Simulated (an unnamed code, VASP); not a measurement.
**WSe2: VASP beside the unnamed code**

```
Se W
1.0
     3.28549    0.00000    0.00000
    -1.64275    2.84532    0.00000
     0.00000    0.00000   24.23865
Se W
4 2
Direct
  0.33333 0.66667 0.18565
  0.33333 0.66667 0.32466
  0.33333 0.16667 0.45503
  0.33333 0.16667 0.59404
  0.66667 0.33333 0.25516
  0.66667 0.83333 0.52453
```

Alike in both runs: task single point; functional PBE; dispersion D3(BJ); k mesh 9 × 9 × 1; occupations gaussian, width 0.05 eV; no spin polarisation.

|  | VASP | unnamed code |
| --- | --- | --- |
| version | VASP 6.6.1 | unnamed code |
| potentials or method | VASP PAW PBE potentials, release 64 (Se, W_sv) | scalar-relativistic, plane waves, PAW |
| plane-wave cutoff (eV) | 520 | 420 |
| valence electrons in the cell | 52 | 92 |

VASP gave:

| Item | Value |
| --- | --- |
| gap on the k mesh at the Fermi level (eV) | 1.45 |
| least direct gap on the mesh (eV) | 1.65 |
| rms of the force components (eV/Å) | 0.016 |

Task: Estimate the unnamed code's values.

Result: gap on the k mesh at the Fermi level (eV): 1.45; least direct gap on the mesh (eV): 1.66; rms of the force components (eV/Å): 0.015.

VASP's potentials hold 52 valence electrons a cell and the unnamed code's 92, so a difference there can come from the potentials and not from the codes.

Neither program's run includes spin-orbit coupling.

Run times:

|  | VASP | unnamed code |
| --- | --- | --- |
| wall time | not given | 38 s |
| run on | 1 core | 2 threads |
| processor | Intel Xeon 6975P-C (Granite Rapids) | Intel Xeon at 2.5 GHz (Skylake/Cascade Lake) |
| launch command | `mpirun -np 1 vasp_std > vasp.out` | `dft run input.yaml --threads 2 --pin off --max-ram 6144MiB --backend cpu --events-out ev --progress --plain --runs-dir out` |

Each run was timed once on a host shared with other jobs, which can slow it. A time includes anything else that the run computed. The unnamed code was a development build.
